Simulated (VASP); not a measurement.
# Ba2CaSnO6 (a cell with a defect): single point with PBEsol

System: Ba2CaSnO6 (a cell with a defect).

```
Ba Ca Sn O
1.0
     8.24439    0.00000    0.00000
     0.00000    4.12219    0.00000
     0.00000    0.00000    4.12219
Ba Ca Sn O
2 1 1 6
Direct
  0.99144 0.98811 0.99742
  0.50156 0.99709 0.00645
  0.24290 0.51909 0.50288
  0.75426 0.49384 0.50012
  0.25035 0.48720 0.98872
  0.75481 0.49506 0.00102
  0.99365 0.51148 0.51296
  0.49367 0.50189 0.48582
  0.25160 0.99969 0.51034
  0.74212 0.98077 0.52068
```

```
Program             : VASP 6.6.1
Task                : single point
Functional          : PBEsol
Potentials or basis : VASP PAW PBE potentials, release 64 (Ba_sv, Ca_sv, Sn_d, O)
Cutoff              : 520 eV
k mesh              : 3 × 3 × 3
Occupations         : fermi-dirac, width 0.05 eV
Spin                : no spin polarisation
```

The pressure is 10.8 GPa. The largest force is 3.223 eV/Å and the band gap on the k mesh is zero (bands 40 and 41 overlap by 0.27 eV).

Forces on the atoms (eV/Å):
```
Ba   0.698  0.255  0.081
Ba  -0.581  0.086 -0.094
Ca   0.208 -1.792 -1.126
Sn  -1.709 -0.776  0.037
O   -0.003  0.054  1.270
O   -0.216 -0.212  0.179
O   -1.659 -0.291 -0.180
O    3.214 -0.217  0.108
O   -0.018  1.578 -0.021
O    0.065  1.316 -0.256
```

Stress tensor (GPa, compression positive):
```
12.11 -0.16 -0.46
-0.16 10.25  0.03
-0.46  0.03 10.10
```

Levels at points of the mesh, in eV from the Fermi level:
```tsv
k point	band 37	band 38	band 39	band 40	band 41	band 42	band 43	band 44
(0.00, 0.00, 0.00)	-0.54	-0.53	-0.12	0.21	0.26	3.10	4.98	5.02
```

Run time: 3.3 min on 1 thread of Intel(R) Xeon(R) Processor (Emerald Rapids), with other jobs on the host, peak memory 0.3 GiB.

Caveat: the k points lie up to 0.51 Å⁻¹ apart; the PAW data sets were made with another functional, which shifts forces and pressure a little; spin-orbit coupling is left out, which moves the levels of the heavy elements.
